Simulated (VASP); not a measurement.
# Zr2Cl (P4/nmm) in VASP: further runs

The runs below take Zr2Cl through single point, with PBE.

Everything below comes from runs of VASP 6.6.1. Logs are shortened: lines on timing, memory, paths and dates and some standing lists are left out, and cuts for length are marked.

## (1) The cell of the first run

The structure is tetragonal, space group P4/nmm (No. 129). Conventional cell: a = 4.082 Å, b = 4.082 Å, c = 6.360 Å, α = 90.00°, β = 90.00°, γ = 90.00°. Zr (site symmetry -4m2) has 4 Cl at 2.74 Å and 8 Zr at 2.79 to 2.89 Å within 3.6 Å. Within 3.5 Å of Zr (site symmetry 4mm) lie 5 Cl at 2.63 to 2.89 Å and 4 Zr at 2.79 Å. Cl (site symmetry 4mm) has 9 Zr at 2.63 to 2.89 Å within 3.5 Å.

The cell was generated, and may not be a known phase.

## (2) Single point, PBE

INCAR

```
SYSTEM = Zr2Cl
  PREC = Accurate
  ENCUT = 520
  EDIFF = 1E-7
  ISMEAR = 0
  SIGMA = 0.1
  LREAL = .False.
  LASPH = .True.
  NELM = 100
  ALGO = Normal
  ISIF = 2
  LWAVE = .False.
  LCHARG = .False.
  GGA = PE
  NBANDS = 40
```

KPOINTS

```
regular mesh
0
Gamma
  4 4 4
  0 0 0
```

POSCAR

```
Zr2Cl
1.0
    4.0819984800      0.0000000000      0.0000000000
    0.0000000000      4.0819984800      0.0000000000
    0.0000000000      0.0000000000      6.3599281900
Zr Cl
4 2
Direct
    0.5000000000      0.5000000000      0.0000000000
    0.0000000000      0.0000000000      0.0000000000
    0.5000000000      0.0000000000      0.2999563200
    0.0000000000      0.5000000000      0.7000436800
    0.5000000000      0.0000000000      0.7130104300
    0.0000000000      0.5000000000      0.2869895700
```

Potentials or basis: VASP PAW PBE potentials, release 64 (Zr_sv, Cl).

Run with:

```
$ cat potpaw_PBE.64/Zr_sv/POTCAR potpaw_PBE.64/Cl/POTCAR > POTCAR
$ mpirun -np 1 vasp_std > vasp.out
```

OUTCAR:

```text
SYSTEM = Zr2Cl
   PREC = Accurate
   ENCUT = 520
   EDIFF = 1E-7
   ISMEAR = 0
   LREAL = .False.
   LASPH = .True.
   NELM = 100
   ISIF = 2
   GGA = PE

 ion  position               nearest neighbor table
   1  0.500  0.500  0.000-   5 2.74   6 2.74   5 2.74   6 2.74   3 2.79   3 2.79   4 2.79   4 2.79
                             2 2.89   2 2.89   2 2.89   2 2.89
   2  0.000  0.000  0.000-   5 2.74   6 2.74   6 2.74   5 2.74   4 2.79   3 2.79   3 2.79   4 2.79
                             1 2.89   1 2.89   1 2.89   1 2.89
   3  0.500  0.000  0.300-   5 2.63   2 2.79   1 2.79   1 2.79   2 2.79   6 2.89   6 2.89   6 2.89
                             6 2.89   4 3.85   4 3.85   4 3.85   4 3.85
   4  0.000  0.500  0.700-   6 2.63   2 2.79   1 2.79   2 2.79   1 2.79   5 2.89   5 2.89   5 2.89
                             5 2.89   3 3.85   3 3.85   3 3.85   3 3.85
   5  0.500  0.000  0.713-   3 2.63   2 2.74   1 2.74   1 2.74   2 2.74   4 2.89   4 2.89   4 2.89
                             4 2.89
   6  0.000  0.500  0.287-   4 2.63   2 2.74   1 2.74   2 2.74   1 2.74   3 2.89   3 2.89   3 2.89
                             3 2.89

  LATTYP: Found a simple tetragonal cell.
 ALAT       =     4.0819984800
 C/A-ratio  =     1.5580427629

  Lattice vectors:

 A1 = (   4.0819984800,   0.0000000000,   0.0000000000)
 A2 = (   0.0000000000,   4.0819984800,   0.0000000000)
 A3 = (   0.0000000000,   0.0000000000,   6.3599281900)

Analysis of symmetry for initial positions (statically):
=====================================================================
 Subroutine PRICEL returns:
 Original cell was already a primitive cell.

 Routine SETGRP: Setting up the symmetry group for a
 simple tetragonal supercell.

 Subroutine GETGRP returns: Found 16 space group operations
 (whereof  8 operations were pure point group operations)
 out of a pool of 16 trial point group operations.

The static configuration has the point symmetry D_2d.
 The point group associated with its full space group is D_4h.

Analysis of symmetry for dynamics (positions and initial velocities):
=====================================================================
 Subroutine PRICEL returns:
 Original cell was already a primitive cell.

 Routine SETGRP: Setting up the symmetry group for a
 simple tetragonal supercell.

 Subroutine GETGRP returns: Found 16 space group operations
 (whereof  8 operations were pure point group operations)
 out of a pool of 16 trial point group operations.

The dynamic configuration has the point symmetry D_2d.
 The point group associated with its full space group is D_4h.

 Subroutine INISYM returns: Found 16 space group operations
 (whereof  8 operations are pure point group operations),
[... 102 lines left out ...]
   NFREE  =      0    steps in history (QN), initial steepest desc. (CG)
   ISIF   =      2    stress and relaxation
   ISYM   =      2    0-nonsym 1-usesym 2-fastsym
   POTIM  = 0.5000    time-step for ionic-motion
   TEBEG  =    0.0;   TEEND  =   0.0 temperature during run
   PSTRESS=    0.0 pullay stress
   NELECT =      62.0000    total number of electrons
   NUPDOWN=      -1.0000    fix difference up-down
   EMIN   =  10.00;   EMAX   =-10.00  energy-range for DOS
   EFERMI =   0.00;   METHOD = LEGACY
   ISMEAR =     0;   SIGMA  =   0.10  broadening in eV -4-tet -1-fermi 0-gaus
   EFERMI_NEDOS =   21; number of points for ismear=-14 and -15
   IALGO  =     38    algorithm
   IMIX   =      4    mixing-type and parameters
     AMIX     =   0.40;   BMIX     =  1.00
     AMIX_MAG =   1.60;   BMIX_MAG =  1.00
  volume/ion in A,a.u.               =      17.66       119.19
  Fermi-wavevector in a.u.,A,eV,Ry     =   1.369219  2.587448 25.507650  1.874759
  Thomas-Fermi vector in A             =   2.495113
   LORBIT       =      0    0 simple, 1 ext, 2 COOP (PROOUT), +10 PAW based schemes
   GGA     = PE    functional components
   LHFCALC =     F    Hartree Fock is set to
   AEXX    =    0.0000 exact exchange contribution
   IVDW    =     0    specifies the selected vdW correction
   LEPSILON=     F    determine dielectric tensor
   LRPA    =     F    only Hartree local field effects (RPA)
 non-spin polarized calculation
 Gauss-broadening in eV      SIGMA  =   0.10
  energy-cutoff  :      520.00
  volume of cell :      105.97
 maximum number of plane-waves:      2876
   NGX = 15   NGY = 15   NGZ = 23

 number of electron      62.0000007 magnetization

 Free energy of the ion-electron system (eV)
  ---------------------------------------------------
  ext. energy  EPLUGINS =         0.00000000
  ---------------------------------------------------
  free energy    TOTEN  =       -34.97530967 eV

  energy without entropy =      -34.95010510  energy(sigma->0) =      -34.96270738

 E-fermi :  11.4208     XC(G=0): -11.6986

 val. band max:       11.4097057423   @ k =   0.2500   0.0000   0.5000
 cond. band min:      11.4413042841   @ k =   0.2500   0.0000   0.2500
 fundamental gap:      0.0315985418
 Fermi energy:        11.4208224114

 k-point     1 :       0.0000    0.0000    0.0000
  band No.  band energies     occupation
      1     -37.5607      2.00000
      2     -37.4781      2.00000
      3     -36.8255      2.00000
      4     -36.5726      2.00000
      5     -16.1441      2.00000
      6     -16.1441      2.00000
[... 763 lines left out ...]
     39      13.0969      0.00000
     40      13.0969      0.00000

------------------------ aborting loop because EDIFF is reached ----------------------------------------

  FORCE on cell =-STRESS in cart. coord.  units (eV):
  Direction    XX          YY          ZZ          XY          YZ          ZX
  --------------------------------------------------------------------------------------
  -------------------------------------------------------------------------------------
  Total       12.0762004     12.0762004     24.2956441      0.0000000      0.0000000      0.0000000
  in kB      182.5757131    182.5757131    367.3170685      0.0000000      0.0000000      0.0000000
  external PRESSURE =     244.1561649 kB  Pullay stress =       0.0000000 kB

 VOLUME and BASIS-vectors are now :
 -----------------------------------------------------------------------------
  energy-cutoff  :      520.00
  volume of cell :      105.97
      direct lattice vectors                 reciprocal lattice vectors
     4.081998480  0.000000000  0.000000000     0.244978043  0.000000000  0.000000000
     0.000000000  4.081998480  0.000000000     0.000000000  0.244978043  0.000000000
     0.000000000  0.000000000  6.359928190     0.000000000  0.000000000  0.157234480

 POSITION                                       TOTAL-FORCE (eV/Angst)
 -----------------------------------------------------------------------------------
      2.04100      2.04100      0.00000        -0.000000     -0.000000      0.000000
      0.00000      0.00000      0.00000        -0.000000      0.000000      0.000000
      2.04100      0.00000      1.90770        -0.000000      0.000000      4.052720
      0.00000      2.04100      4.45223         0.000000     -0.000000     -4.052720
      2.04100      0.00000      4.53470        -0.000000     -0.000000     -0.242352
      0.00000      2.04100      1.82523        -0.000000      0.000000      0.242352
 -----------------------------------------------------------------------------------
    total drift:                                0.000000      0.000000      0.000000

  FREE ENERGIE OF THE ION-ELECTRON SYSTEM (eV)
  ---------------------------------------------------
  free  energy   TOTEN  =       -34.9753096655 eV

  energy  without entropy=      -34.9501051002  energy(sigma->0) =      -34.96270738
```

OSZICAR:

```text
N       E                     dE             d eps       ncg     rms          rms(c)
DAV:   1     0.649600098661E+03    0.64960E+03   -0.33667E+04  1440   0.157E+03
DAV:   2     0.182441083869E+02   -0.63136E+03   -0.60933E+03  1616   0.447E+02
DAV:   3    -0.340876083613E+02   -0.52332E+02   -0.50515E+02  2200   0.102E+02
DAV:   4    -0.379271896916E+02   -0.38396E+01   -0.37164E+01  2128   0.243E+01
DAV:   5    -0.380896265518E+02   -0.16244E+00   -0.16126E+00  1976   0.435E+00    0.348E+01
DAV:   6    -0.357305837740E+02    0.23590E+01   -0.26979E+01  1824   0.237E+01    0.206E+01
DAV:   7    -0.351471772908E+02    0.58341E+00   -0.83418E+00  1704   0.134E+01    0.118E+01
DAV:   8    -0.349716382133E+02    0.17554E+00   -0.13417E+00  1888   0.638E+00    0.220E+00
DAV:   9    -0.349757533513E+02   -0.41151E-02   -0.12308E-01  1976   0.164E+00    0.745E-01
DAV:  10    -0.349751054765E+02    0.64787E-03   -0.12902E-02  1872   0.716E-01    0.241E-01
DAV:  11    -0.349753084687E+02   -0.20299E-03   -0.10651E-03  1888   0.212E-01    0.308E-02
DAV:  12    -0.349753113078E+02   -0.28391E-05   -0.65544E-05  2136   0.461E-02    0.190E-02
DAV:  13    -0.349753089328E+02    0.23750E-05   -0.47545E-06  2000   0.129E-02    0.534E-03
DAV:  14    -0.349753098049E+02   -0.87211E-06   -0.94943E-07  1912   0.592E-03    0.165E-03
DAV:  15    -0.349753097022E+02    0.10267E-06   -0.87022E-08  1120   0.207E-03    0.518E-04
DAV:  16    -0.349753096655E+02    0.36681E-07   -0.23694E-08  1056   0.867E-04
   1 F= -.34975310E+02 E0= -.34962707E+02  d E =-.252046E-01
```

Run time: 100 s. Hardware: 1 thread of Intel Xeon Platinum 8259CL at 2.50GHz (Skylake/Cascade Lake), shared host; peak memory 0.22 GiB.

Results:

| Item | Value |
| --- | --- |
| Free energy | -34.9753 eV |
| Pressure | 24.4 GPa |
| Largest force | 4.053 eV/Å |
| Band gap on the k mesh | zero (bands 31 and 32 overlap by 2.09 eV) |

Forces in eV/Å, atoms in the order of the input:
```
Zr   0.000  0.000  0.000
Zr   0.000  0.000  0.000
Zr   0.000  0.000  4.053
Zr   0.000  0.000 -4.053
Cl   0.000  0.000 -0.242
Cl   0.000  0.000  0.242
```

Stress tensor (GPa, compression positive):
```
18.26  0.00  0.00
 0.00 18.26  0.00
 0.00  0.00 36.73
```

Levels at points of the mesh, in eV from the Fermi level:
```csv
k point,band 27,band 28,band 29,band 30,band 31,band 32,band 33,band 34
"(0.00, 0.00, 0.00)",-2.86,-2.76,-2.00,-0.67,-0.66,-0.66,-0.24,-0.24
"(0.50, 0.00, 0.00)",-0.85,-0.85,-0.58,-0.58,-0.02,-0.02,1.06,1.06
"(0.50, 0.50, 0.00)",-1.04,-1.04,0.14,0.14,0.48,0.48,0.59,0.59
"(0.00, 0.00, 0.50)",-2.28,-2.09,-2.09,-1.93,-1.67,-0.84,-0.61,-0.19
"(0.50, 0.00, 0.50)",-1.14,-1.14,0.15,0.15,0.53,0.53,0.71,0.71
"(0.50, 0.50, 0.50)",-1.48,-1.48,-0.97,-0.97,0.90,0.90,1.27,1.27
```

Caveat: the k points lie up to 0.38 Å⁻¹ apart, too coarse for converged energies and pressures of a metal; forces of over 1 eV/Å act on the atoms, so gaps and moduli don't describe the material at rest.

## (3) Single point, PBE

This run uses another cell than the first one, of 19.74 Å³/atom.

INCAR

```
  PREC = Accurate
  ENCUT = 520
  EDIFF = 1E-6
  ISMEAR = 0
  SIGMA = 0.1
  LREAL = F
  LASPH = T
  NELM = 60
  ALGO = Normal
  ISIF = 2
  LWAVE = F
  LCHARG = F
  GGA = PE
  NBANDS = 40
```

KPOINTS

```
Automatic mesh
0
Gamma
  4 4 4
```

POSCAR

```
Zr2Cl
1.0
    4.0139612015      0.0000000000      0.0000000000
    0.0000000000      4.0139612015      0.0000000000
    0.0000000000      0.0000000000      7.3500087698
Zr Cl
4 2
Direct
    0.5000000000      0.5000000000      0.0000000000
    0.0000000000      0.0000000000      0.0000000000
    0.5000000000      0.0000000000      0.3708675538
    0.0000000000      0.5000000000      0.6291324462
    0.5000000000      0.0000000000      0.7381956700
    0.0000000000      0.5000000000      0.2618043300
```

Potentials or basis: VASP PAW PBE potentials, release 64 (Zr_sv, Cl).

Run with:

```
$ cat potpaw_PBE.64/Zr_sv/POTCAR potpaw_PBE.64/Cl/POTCAR > POTCAR
$ mpirun -np 1 vasp_std > vasp.out
```

Wall time 2.4 min (1 thread of Intel Xeon Platinum 8259CL at 2.50GHz (Skylake/Cascade Lake), shared host); peak memory 0.24 GiB.

It converged, with:

* Free energy: -38.3621 eV
* Pressure: 0.4 GPa
* Largest force: 0.028 eV/Å
* Band gap on the k mesh: zero (bands 31 and 32 overlap by 1.76 eV)

Forces in eV/Å, atoms in the order of the input:
```
Zr   0.000  0.000  0.000
Zr   0.000  0.000  0.000
Zr   0.000  0.000 -0.026
Zr   0.000  0.000  0.026
Cl   0.000  0.000  0.028
Cl   0.000  0.000 -0.028
```

Stress tensor (GPa, compression positive):
```
0.35 0.00 0.00
0.00 0.35 0.00
0.00 0.00 0.46
```

Levels at points of the mesh, in eV from the Fermi level:
| k point | band 27 | band 28 | band 29 | band 30 | band 31 | band 32 | band 33 | band 34 |
| --- | --- | --- | --- | --- | --- | --- | --- | --- |
| (0.00, 0.00, 0.00) | -2.58 | -2.09 | -1.62 | -0.25 | -0.06 | -0.06 | 0.21 | 0.47 |
| (0.50, 0.00, 0.00) | -1.28 | -1.28 | -0.20 | -0.20 | 0.15 | 0.15 | 0.73 | 0.73 |
| (0.50, 0.50, 0.00) | -1.66 | -1.66 | -0.83 | -0.83 | 0.76 | 0.76 | 1.63 | 1.63 |
| (0.00, 0.00, 0.50) | -2.08 | -2.06 | -1.34 | -1.15 | -1.14 | -0.85 | -0.85 | 0.02 |
| (0.50, 0.00, 0.50) | -0.62 | -0.62 | -0.34 | -0.34 | -0.20 | -0.20 | 0.85 | 0.85 |
| (0.50, 0.50, 0.50) | -1.35 | -1.35 | -1.23 | -1.23 | 0.92 | 0.92 | 1.85 | 1.85 |

Caveat: the k points lie up to 0.39 Å⁻¹ apart, too coarse for converged energies and pressures of a metal.

The gap in the log of VASP goes by the Fermi energy; the results here count the filled bands.